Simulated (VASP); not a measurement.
# Mn2Al2Cu (P-6m2) in VASP: notebook

Mn2Al2Cu is run at these levels: PBE; tasks: single point, relaxation of cell and atoms.

Everything below comes from runs of VASP 6.6.1. Logs are shortened: lines on timing, memory, paths and dates and some standing lists are left out, and cuts for length are marked.

## 1. The cell of the first run

Symmetry: P-6m2, No. 187, hexagonal system. The conventional cell has a = 3.586 Å, b = 3.586 Å, c = 6.094 Å, α = 90.00°, β = 90.00°, γ = 120.00°. Mn (site symmetry -6m2) has 3 Cu at 2.07 Å and 6 Al at 2.62 Å within 2.7 Å. Mn (site symmetry -6m2) has 6 Al at 2.52 Å and 2 Cu at 3.05 Å within 3.3 Å. Al (site symmetry 3m) has 6 Mn at 2.52 to 2.62 Å and 3 Cu at 2.62 Å and 2 Al at 2.89 to 3.21 Å within 3.3 Å. Within 2.7 Å of Cu (site symmetry -6m2) lie 3 Mn at 2.07 Å and 6 Al at 2.62 Å.

The cell was generated, and may not be a known phase.

## 2. Single point, PBE, collinear spin, ferromagnetic start

INCAR

```
SYSTEM = Mn2Al2Cu
PREC = Accurate
ENCUT = 520
EDIFF = 1E-6
ISMEAR = 0
SIGMA = 0.1
LREAL = .False.
LASPH = .True.
NELM = 150
ALGO = Fast
ISIF = 2
LWAVE = .False.
LCHARG = .False.
ISPIN = 2
MAGMOM = 4 4 0 0 0
LORBIT = 11
LMAXMIX = 4
GGA = PE
NBANDS = 34
```

KPOINTS

```
regular mesh
0
Gamma
  6 6 4
  0 0 0
```

POSCAR

```
Mn2Al2Cu
1.0
    3.5856413500      0.0000000000      0.0000000000
   -1.7928206800      3.1052565000      0.0000000000
    0.0000000000      0.0000000000      6.0938269200
Mn Al Cu
2 2 1
Direct
    0.0000000000      0.0000000000      0.0000000000
    0.3333333300      0.6666666700      0.5000000000
    0.6666666700      0.3333333300      0.7368431900
    0.6666666700      0.3333333300      0.2631568100
    0.3333333300      0.6666666700      0.0000000000
```

Potentials or basis: VASP PAW PBE potentials, release 64 (Mn_pv, Al, Cu).

On the command line:

```console
cat potpaw_PBE.64/Mn_pv/POTCAR potpaw_PBE.64/Al/POTCAR potpaw_PBE.64/Cu/POTCAR > POTCAR
mpirun -np 1 vasp_std > vasp.out
```

OUTCAR:

```text
SYSTEM = Mn2Al2Cu
   PREC = Accurate
   ENCUT = 520
   EDIFF = 1E-6
   ISMEAR = 0
   LREAL = .False.
   LASPH = .True.
   NELM = 150
   ISIF = 2
   ISPIN = 2
   LORBIT = 11
   GGA = PE

 ion  position               nearest neighbor table
   1  0.000  0.000  0.000-   5 2.07   5 2.07   5 2.07   3 2.62   4 2.62   4 2.62   3 2.62   4 2.62
                             3 2.62
   2  0.333  0.667  0.500-   3 2.52   4 2.52   3 2.52   4 2.52   3 2.52   4 2.52
   3  0.667  0.333  0.737-   2 2.52   2 2.52   2 2.52   5 2.62   5 2.62   1 2.62   1 2.62   1 2.62
                             5 2.62   4 2.89   4 3.21
   4  0.667  0.333  0.263-   2 2.52   2 2.52   2 2.52   5 2.62   5 2.62   1 2.62   1 2.62   1 2.62
                             5 2.62   3 2.89   3 3.21
   5  0.333  0.667  0.000-   1 2.07   1 2.07   1 2.07   3 2.62   4 2.62   3 2.62   4 2.62   4 2.62
                             3 2.62

  LATTYP: Found a hexagonal cell.
 ALAT       =     3.5856413500
 C/A-ratio  =     1.6995082121

  Lattice vectors:

 A1 = (   3.5856413500,   0.0000000000,   0.0000000000)
 A2 = (  -1.7928206800,   3.1052565000,   0.0000000000)
 A3 = (   0.0000000000,   0.0000000000,   6.0938269200)

Analysis of symmetry for initial positions (statically):
=====================================================================
 Subroutine PRICEL returns:
 Original cell was already a primitive cell.

 Routine SETGRP: Setting up the symmetry group for a
 hexagonal supercell.

 Subroutine GETGRP returns: Found 12 space group operations
 (whereof 12 operations were pure point group operations)
 out of a pool of 24 trial point group operations.

The static configuration has the point symmetry D_3h.

Analysis of symmetry for dynamics (positions and initial velocities):
=====================================================================
 Subroutine PRICEL returns:
 Original cell was already a primitive cell.

 Routine SETGRP: Setting up the symmetry group for a
 hexagonal supercell.

 Subroutine GETGRP returns: Found 12 space group operations
 (whereof 12 operations were pure point group operations)
 out of a pool of 24 trial point group operations.

The dynamic configuration has the point symmetry D_3h.

Analysis of structural, dynamic, and magnetic symmetry:
=====================================================================
 Subroutine PRICEL returns:
 Original cell was already a primitive cell.

 Routine SETGRP: Setting up the symmetry group for a
 hexagonal supercell.

 Subroutine GETGRP returns: Found 12 space group operations
 (whereof 12 operations were pure point group operations)
[... 137 lines left out ...]
 Gauss-broadening in eV      SIGMA  =   0.10
  energy-cutoff  :      520.00
  volume of cell :       67.85
 maximum number of plane-waves:      1858
 NGX is ok and might be reduce to    28

 number of electron      43.0000007 magnetization       5.8322050

 Free energy of the ion-electron system (eV)
  ---------------------------------------------------
  ext. energy  EPLUGINS =         0.00000000
  ---------------------------------------------------
  free energy    TOTEN  =       -26.09347336 eV

  energy without entropy =      -26.07336500  energy(sigma->0) =      -26.08341918

 E-fermi :   8.5792     XC(G=0): -11.6668

 val. band max:        8.5769613400   @ k =   0.1667   0.1667   0.5000
 cond. band min:       8.5954117567   @ k =   0.3333   0.0000   0.2500
 fundamental gap:      0.0184504168
 Fermi energy:         8.5791676939

 spin component 1

 k-point     1 :       0.0000    0.0000    0.0000
  band No.  band energies     occupation
      1     -40.6890      1.00000
      2     -40.6711      1.00000
      3     -40.6711      1.00000
      4     -40.6471      1.00000
      5     -40.6028      1.00000
      6     -40.6028      1.00000
[... 745 lines left out ...]
     32      15.0313      0.00000
     33      16.2561      0.00000
 Fermi energy:         8.5791676939

 spin component 2

 k-point     1 :       0.0000    0.0000    0.0000
  band No.  band energies     occupation
      1     -38.0063      1.00000
      2     -38.0063      1.00000
      3     -37.6523      1.00000
      4     -37.5369      1.00000
      5     -37.5197      1.00000
      6     -37.5197      1.00000
[... 745 lines left out ...]
     32      15.8974      0.00000
     33      16.8734      0.00000
 [bands above 33 left out]

------------------------ aborting loop because EDIFF is reached ----------------------------------------

  FORCE on cell =-STRESS in cart. coord.  units (eV):
  Direction    XX          YY          ZZ          XY          YZ          ZX
  --------------------------------------------------------------------------------------
  -------------------------------------------------------------------------------------
  Total       15.6490879     15.6490880     -0.8022725     -0.0000000      0.0000000      0.0000000
  in kB      369.5261451    369.5261455    -18.9442775     -0.0000006      0.0000000      0.0000000
  external PRESSURE =     240.0360044 kB  Pullay stress =       0.0000000 kB

 VOLUME and BASIS-vectors are now :
 -----------------------------------------------------------------------------
  energy-cutoff  :      520.00
  volume of cell :       67.85
      direct lattice vectors                 reciprocal lattice vectors
     3.585641350  0.000000000  0.000000000     0.278890135  0.161017295  0.000000000
    -1.792820680  3.105256500  0.000000000     0.000000000  0.322034589  0.000000000
     0.000000000  0.000000000  6.093826920     0.000000000  0.000000000  0.164100493

 POSITION                                       TOTAL-FORCE (eV/Angst)
 -----------------------------------------------------------------------------------
      0.00000      0.00000      0.00000         0.000000     -0.000000      0.000000
     -0.00000      2.07017      3.04691        -0.000000      0.000000      0.000000
      1.79282      1.03509      4.49019        -0.000000      0.000000      0.267947
      1.79282      1.03509      1.60363        -0.000000      0.000000     -0.267947
     -0.00000      2.07017      0.00000        -0.000000      0.000000      0.000000
 -----------------------------------------------------------------------------------
    total drift:                                0.000037     -0.000021     -0.000000

  FREE ENERGIE OF THE ION-ELECTRON SYSTEM (eV)
  ---------------------------------------------------
  free  energy   TOTEN  =       -26.0934733635 eV

  energy  without entropy=      -26.0733650004  energy(sigma->0) =      -26.08341918

 total charge

# of ion       s       p       d       tot
------------------------------------------
    1        0.420   6.353   5.343  12.117
    2        0.317   6.198   5.167  11.683
    3        0.428   0.400   0.000   0.828
    4        0.428   0.400   0.000   0.828
    5        0.639   0.673   9.160  10.472
--------------------------------------------------
tot          2.232  14.025  19.671  35.928

 magnetization (x)

# of ion       s       p       d       tot
------------------------------------------
    1        0.046   0.013   2.568   2.628
    2        0.073   0.020   2.964   3.057
    3       -0.025  -0.027   0.000  -0.052
    4       -0.025  -0.027   0.000  -0.052
    5       -0.015  -0.022   0.201   0.164
--------------------------------------------------
tot          0.054  -0.042   5.733   5.745
```

OSZICAR:

```text
N       E                     dE             d eps       ncg     rms          rms(c)
DAV:   1     0.403910213186E+03    0.40391E+03   -0.21859E+04  3048   0.158E+03
DAV:   2    -0.378996382223E+01   -0.40770E+03   -0.38822E+03  2856   0.410E+02
DAV:   3    -0.287606347896E+02   -0.24971E+02   -0.23628E+02  3216   0.117E+02
DAV:   4    -0.294394690317E+02   -0.67883E+00   -0.67636E+00  3588   0.195E+01
DAV:   5    -0.294656577035E+02   -0.26189E-01   -0.26184E-01  3914   0.369E+00    0.234E+01
RMM:   6    -0.297160396230E+02   -0.25038E+00   -0.40992E+01  3281   0.590E+01    0.179E+01
RMM:   7    -0.283819844405E+02    0.13341E+01   -0.10630E+01  3184   0.342E+01    0.211E+01
RMM:   8    -0.260898131861E+02    0.22922E+01   -0.77025E-01  3312   0.897E+00    0.486E+00
RMM:   9    -0.260990640308E+02   -0.92508E-02   -0.14422E-01  3553   0.291E+00    0.266E+00
RMM:  10    -0.261072316367E+02   -0.81676E-02   -0.11308E-01  3546   0.325E+00    0.186E+00
RMM:  11    -0.260928626635E+02    0.14369E-01   -0.75400E-02  3516   0.235E+00    0.879E-01
RMM:  12    -0.260923905683E+02    0.47210E-03   -0.15525E-02  3670   0.115E+00    0.337E-01
RMM:  13    -0.260934471152E+02   -0.10565E-02   -0.53033E-03  4064   0.450E-01    0.166E-01
RMM:  14    -0.260934488028E+02   -0.16875E-05   -0.80923E-04  3913   0.223E-01    0.103E-01
RMM:  15    -0.260934772443E+02   -0.28442E-04   -0.36279E-04  4096   0.125E-01    0.569E-02
RMM:  16    -0.260934710164E+02    0.62279E-05   -0.77128E-05  4012   0.544E-02    0.290E-02
RMM:  17    -0.260934727357E+02   -0.17192E-05   -0.16541E-05  3693   0.272E-02    0.129E-02
RMM:  18    -0.260934733635E+02   -0.62785E-06   -0.45693E-06  3097   0.156E-02
   1 F= -.26093473E+02 E0= -.26083419E+02  d E =-.201084E-01  mag=     5.8316
```

It took 4.3 min on 1 thread of Intel Xeon 8259CL, shared host; peak memory 0.26 GiB.

What came out:

```
Free energy                                           : -26.0935 eV
Pressure                                              : 24.0 GPa
Largest force                                         : 0.268 eV/Å
Net moment                                            : 5.83 μB per cell
Site moments                                          : Mn +2.63, +3.06; Al -0.05; Cu +0.16 μB
Valence electrons inside the program's atomic spheres : Mn 12.12, 11.68; Al 0.83; Cu 10.47
```

Forces in eV/Å, atoms in the order of the input:
```
Mn   0.000  0.000  0.000
Mn   0.000  0.000  0.000
Al   0.000  0.000  0.268
Al   0.000  0.000 -0.268
Cu   0.000  0.000  0.000
```

Stress tensor (GPa, compression positive):
```
36.95  0.00  0.00
 0.00 36.95  0.00
 0.00  0.00 -1.89
```

Caveat: the stress differs along the axes, from -2 to 37 GPa.

## 3. Single point, PBE, collinear spin, ferromagnetic start

This run uses another cell than the first one, of 15.53 Å³/atom.

INCAR

```
SYSTEM = Mn2Al2Cu
PREC     = Accurate       ! precision mode
ENCUT    = 520            ! plane-wave cutoff, eV
EDIFF    = 1E-6           ! SCF threshold, eV
ISMEAR   = 0              ! smearing method
SIGMA    = 0.1            ! smearing width, eV
LREAL    = .False.        ! projectors in reciprocal space
LASPH    = .True.         ! aspherical terms in the spheres
NELM     = 150            ! most SCF steps
ALGO     = Fast           ! electronic algorithm
ISIF     = 2              ! what is computed and relaxed
LWAVE    = .False.        ! write WAVECAR
LCHARG   = .True.         ! write CHGCAR
ISPIN    = 2              ! spin polarisation
MAGMOM   = 4 4 0 0 0      ! initial moments
LORBIT   = 11             ! projections on sites
LMAXMIX  = 4              ! l up to which the mixer works
GGA      = PE             ! functional
LELF     = .True.         ! ELF
LVHAR    = .True.       
NBANDS   = 34             ! bands
```

KPOINTS

```
Automatic mesh
0
Gamma
  6 6 4
  0 0 0
```

POSCAR

```
Mn2Al2Cu
1.0
    4.1428018030      0.0000000033      0.0000000000
   -2.0714009044      3.5877716026      0.0000000000
    0.0000000000      0.0000000000      5.2245111021
Mn Al Cu
2 2 1
Direct
    0.0000000000      0.0000000000      0.0000000000
    0.3333333333      0.6666666667      0.5000000000
    0.6666666667      0.3333333333      0.7471958746
    0.6666666667      0.3333333333      0.2528041254
    0.3333333333      0.6666666667      0.0000000000
```

Potentials or basis: VASP PAW PBE potentials, release 64 (Mn_pv, Al, Cu).

On the command line:

```console
cat potpaw_PBE.64/Mn_pv/POTCAR potpaw_PBE.64/Al/POTCAR potpaw_PBE.64/Cu/POTCAR > POTCAR
mpirun -np 1 vasp_std > vasp.out
```

It took 4 min on 1 thread of Intel Xeon 8259CL, shared host; peak memory 0.28 GiB.

The run converged. Its results:

* Free energy: -28.5374 eV
* Pressure: 0.1 GPa
* Largest force: 0.014 eV/Å
* Net moment: 6.85 μB per cell
* Site moments: Mn +3.39, +3.42; Al -0.06; Cu +0.10 μB
* Valence electrons inside the program's atomic spheres: Mn 11.62, 11.50; Al 0.80; Cu 10.12

Forces on the atoms (eV/Å):
```
Mn   0.000  0.000  0.000
Mn   0.000  0.000  0.000
Al   0.000  0.000  0.014
Al   0.000  0.000 -0.014
Cu   0.000  0.000  0.000
```

Levels at points of the mesh, in eV from the Fermi level:
Spin up:
```
           k point  band 21  band 22  band 23  band 24  band 25  band 26  band 27  band 28  band 29  band 30
(0.00, 0.00, 0.00)    -1.93    -1.93    -1.69    -0.48     2.75     2.75     3.06     3.49     3.49     6.50
(0.50, 0.00, 0.00)    -1.81    -1.76    -1.48    -1.14    -0.47     0.39     1.68     1.68     3.26     4.37
(0.00, 0.00, 0.50)    -2.04    -1.86    -1.86     2.74     2.98     3.58     3.58     3.78     3.78     4.68
(0.50, 0.00, 0.50)    -1.96    -1.83    -1.63    -1.23    -1.17     0.44     1.86     3.37     3.59     5.65
```
Spin down:
```csv
k point,band 16,band 17,band 18,band 19,band 20,band 21
"(0.00, 0.00, 0.00)",-1.38,0.10,0.10,0.48,0.48,0.86
"(0.50, 0.00, 0.00)",-1.27,-1.23,-0.71,0.02,0.86,0.94
"(0.00, 0.00, 0.50)",-0.62,-0.62,-0.57,0.54,0.95,0.95
"(0.50, 0.00, 0.50)",-1.23,-0.42,-0.21,-0.06,0.82,0.95
```

## 4. Relaxation of cell and atoms, PBE, collinear spin, ferromagnetic start

INCAR

```
SYSTEM = Mn2Al2Cu
  PREC = Accurate
  ENCUT = 600
  EDIFF = 1E-6
  ISMEAR = 0
  SIGMA = 0.1
  LREAL = .False.
  LASPH = .True.
  NELM = 150
  ALGO = Fast
  ISIF = 3
  LWAVE = .False.
  LCHARG = .False.
  ISPIN = 2
  MAGMOM = 4 4 0 0 0
  LORBIT = 11
  LMAXMIX = 4
  GGA = PE
  IBRION = 2
  NSW = 90
  EDIFFG = -0.04
```

KPOINTS is that of step 3.

POSCAR

```
Mn2Al2Cu
1.0
    3.5856413500      0.0000000000      0.0000000000
   -1.7928206800      3.1052565000      0.0000000000
    0.0000000000      0.0000000000      6.0938269200
Mn Al Cu
2 2 1
Direct
    0.0000000000      0.0000000000      0.0000000000
    0.3333333300      0.6666666700      0.5000000000
    0.6666666700      0.3333333300      0.7368431900
    0.6666666700      0.3333333300      0.2631568100
    0.3333333300      0.6666666700      0.0000000000
```

On the command line:

```console
cat potpaw_PBE.64/Mn_pv/POTCAR potpaw_PBE.64/Al/POTCAR potpaw_PBE.64/Cu/POTCAR > POTCAR
mpirun -np 1 vasp_std > vasp.out
```

Wall time 49 min (1 thread of Intel Xeon 8259CL, shared host); peak memory 0.3 GiB.

The run converged. Its results:

```yaml
Free_energy: -28.5306 eV
Relaxed_volume: 15.54 Å³/atom
Relaxed_cell: a = 4.143 Å, b = 4.143 Å, c = 5.229 Å, α = 90.00°, β = 90.00°, γ = 120.00°
Space_group_after_relaxing_to_0.1_Å: P-6m2 (No. 187)
Energy_gained_by_relaxing: 487.4 meV/atom
Ionic_steps: 14
Pressure_after_relaxing: 0.0 GPa
Net_moment: -6.85 μB per cell
Site_moments: Mn -3.39, -3.43; Al +0.06; Cu -0.10 μB
Valence_electrons_inside_the_program's_atomic_spheres: Mn 11.62, 11.50; Al 0.80; Cu 10.12
```

The path:
```tsv
step	energy change (eV)	largest force (eV/Å)	pressure (GPa)	volume (Å³)
1	0.0000	0.2688	24.11	67.85
2	-1.5485	0.5620	-7.97	89.30
3	-1.6536	0.5783	-4.57	84.52
4	-1.6555	0.5835	-5.25	85.32
5	-2.1976	0.3515	-3.90	81.73
6	-2.4292	0.1054	-0.21	77.89
7	-2.4337	0.0039	-1.05	78.56
8	-2.4347	0.0234	-0.92	78.39
9	-2.4344	0.0475	-0.72	78.24
10	-2.4362	0.0144	0.50	77.28
11	-2.4366	0.0244	0.23	77.56
12	-2.4366	0.0254	0.13	77.60
13	-2.4366	0.0249	0.11	77.59
14	-2.4369	0.0009	0.00	77.71
```

Final structure:
```
Mn Al Cu
1.0
     4.14267    0.00000    0.00000
    -2.07134    3.58766    0.00000
     0.00000    0.00000    5.22888
Mn Al Cu
2 2 1
Direct
  0.00000 0.00000 0.00000
  0.33333 0.66667 0.50000
  0.66667 0.33333 0.74735
  0.66667 0.33333 0.25265
  0.33333 0.66667 0.00000
```

Levels at points of the mesh, in eV from the Fermi level:
Spin up:
```
           k point  band 16  band 17  band 18  band 19  band 20  band 21
(0.00, 0.00, 0.00)    -1.38     0.10     0.10     0.48     0.48     0.86
(0.50, 0.00, 0.00)    -1.26    -1.23    -0.72     0.01     0.86     0.94
(0.00, 0.00, 0.50)    -0.62    -0.62    -0.57     0.53     0.94     0.94
(0.50, 0.00, 0.50)    -1.22    -0.42    -0.21    -0.06     0.82     0.96
```
Spin down:
```tsv
k point	band 23	band 24	band 25	band 26	band 27	band 28
(0.00, 0.00, 0.00)	-1.69	-0.48	2.76	2.76	3.06	3.49
(0.50, 0.00, 0.00)	-1.48	-1.14	-0.48	0.39	1.67	1.67
(0.00, 0.00, 0.50)	-1.86	2.74	2.98	3.59	3.59	3.78
(0.50, 0.00, 0.50)	-1.63	-1.23	-1.17	0.44	1.86	3.37
```

Caveat: a cell axis changed by over 15 % at a fixed basis, so the end point is rough.

## 5. The runs side by side

```tsv
task	cell	cutoff (eV)	gap on the mesh (eV)	pressure (GPa)	moment (μB)	largest force (eV/Å)
single point	a = 3.586, b = 3.586, c = 6.094 Å, angles 90.0, 90.0, 120.0°, 5 atoms, atomic positions A	520	none	24.0	5.83	0.27
single point	a = 4.143, b = 4.143, c = 5.225 Å, angles 90.0, 90.0, 120.0°, 5 atoms, atomic positions B	520	none	0.1	6.85	0.01
relaxation of cell and atoms	relaxed from a = 3.586, b = 3.586, c = 6.094 Å, angles 90.0, 90.0, 120.0°, 5 atoms, atomic positions A	600	none	0.0	6.85	-
```

Alike in all rows: level PBE; potentials or basis VASP PAW PBE potentials, release 64 (Mn_pv, Al, Cu); spin collinear, ferromagnetic start; k mesh 6 × 6 × 4; smearing gaussian 0.1 eV.

Caveats: the stress differs along the axes, from -2 to 37 GPa (at least some runs); a cell axis changed by over 15 % at a fixed basis, so the end point is rough (at least some runs).

Absolute energies hang on the potentials; compare differences alone.
